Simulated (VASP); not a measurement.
Input of a VASP 6.6.1 run:

The input INCAR:

```
PREC     = Accurate       # precision mode
ENCUT    = 520            # plane-wave cutoff, eV
EDIFF    = 1E-7           # SCF threshold, eV
ISMEAR   = -1             # smearing method
SIGMA    = 0.02           # smearing width, eV
LREAL    = F              # projectors in reciprocal space
LASPH    = T              # aspherical terms in the spheres
NELM     = 80             # most SCF steps
ALGO     = Normal         # electronic algorithm
ISIF     = 2              # what is computed and relaxed
LWAVE    = F              # write WAVECAR
LCHARG   = T              # write CHGCAR
LDIPOL   = T            
IDIPOL   = 3            
DIPOL    = 0.5 0.5 0.500
GGA      = PE             # functional
LELF     = T              # ELF
LVHAR    = T            
LVACPOTAV= T            
NBANDS   = 26             # bands
```

File KPOINTS:

```
regular mesh
0
Gamma
  8 5 1
```

Contents of POSCAR:

```
GaAs
1.0
    4.0620561046      0.0000000000      0.0000000000
    0.0000000000      5.7446148342      0.0000000000
    0.0000000000      0.0000000000     18.0310000000
Ga As
2 2
Direct
    0.0000000000      0.8377990090      0.4839324586
    0.5000000000      0.3378020738      0.5160683912
    0.5000000000      0.6621985434      0.4299941212
    0.0000000000      0.1622003738      0.5700050290
```

Potentials or basis: VASP PAW PBE potentials, release 64 (Ga_d, As).

The run is started by

```console
$ cat potpaw_PBE.64/Ga_d/POTCAR potpaw_PBE.64/As/POTCAR > POTCAR
$ mpirun -np 1 vasp_std > vasp.out
```

Predict the largest force.

0.029 eV/Å.

Estimate the band gap on the k mesh.

1.50 eV (least direct gap 1.73 eV).

Forces in eV/Å, atoms in the order of the input:
```
Ga   0.000 -0.001  0.002
Ga   0.000 -0.001 -0.002
As   0.000  0.001 -0.029
As   0.000  0.001  0.029
```

The PBE single point behind this (4 atoms in its input) took 2.9 min of wall time on one MPI rank of Intel Xeon 6975P-C (Granite Rapids). The host was shared with other jobs, which can slow a run.
